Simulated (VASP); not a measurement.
Here is a VASP 6.6.1 calculation.

File INCAR:

```
PREC = Accurate ; ENCUT = 500
EDIFF = 1E-6 ; ISMEAR = 0
SIGMA = 0.2 ; LREAL = False
LASPH = True ; NELM = 120
ALGO = Normal ; ISIF = 2
LWAVE = False ; LCHARG = False
GGA = PE ; NBANDS = 28
GGA_COMPAT = False
```

File KPOINTS:

```
regular mesh
0
Gamma
  4 4 3
```

POSCAR

```
Si3Sn2
1.0
    4.6601501286      0.0000000000      0.0000000000
    0.0000000000      4.6601501286      0.0000000000
    0.0000000000      0.0000000000      5.4867489721
Si Sn
3 2
Direct
    0.0000000000      0.5000000000      0.5000000000
    0.5000000000      0.0000000000      0.5000000000
    0.5000000000      0.5000000000      0.5000000000
    0.5000000000      0.5000000000      0.0000000000
    0.0000000000      0.0000000000      0.0000000000
```

Potentials or basis: VASP PAW PBE potentials, release 64 (Si, Sn_d).

Launch:

```sh
$ cat potpaw_PBE.64/Si/POTCAR potpaw_PBE.64/Sn_d/POTCAR > POTCAR
$ mpirun -np 1 vasp_std > vasp.out
```

**Question.** Predict the band gap on the k mesh.

**Answer.** Zero (bands 20 and 21 overlap by 2.40 eV).

**Question.** Estimate the pressure.

**Answer.** 0.1 GPa.

Stress tensor (GPa, compression positive):
```
0.15 0.00 0.00
0.00 0.15 0.00
0.00 0.00 0.01
```

Caveat: the k points lie up to 0.38 Å⁻¹ apart, too coarse for converged energies and pressures of a metal; spin-orbit coupling is left out, which moves the levels of the heavy elements.

Run time: the PBE single point behind this (5 atoms in its input) took 28 s on one MPI rank of Intel Xeon 8481C. The host was shared, so the time is rough.
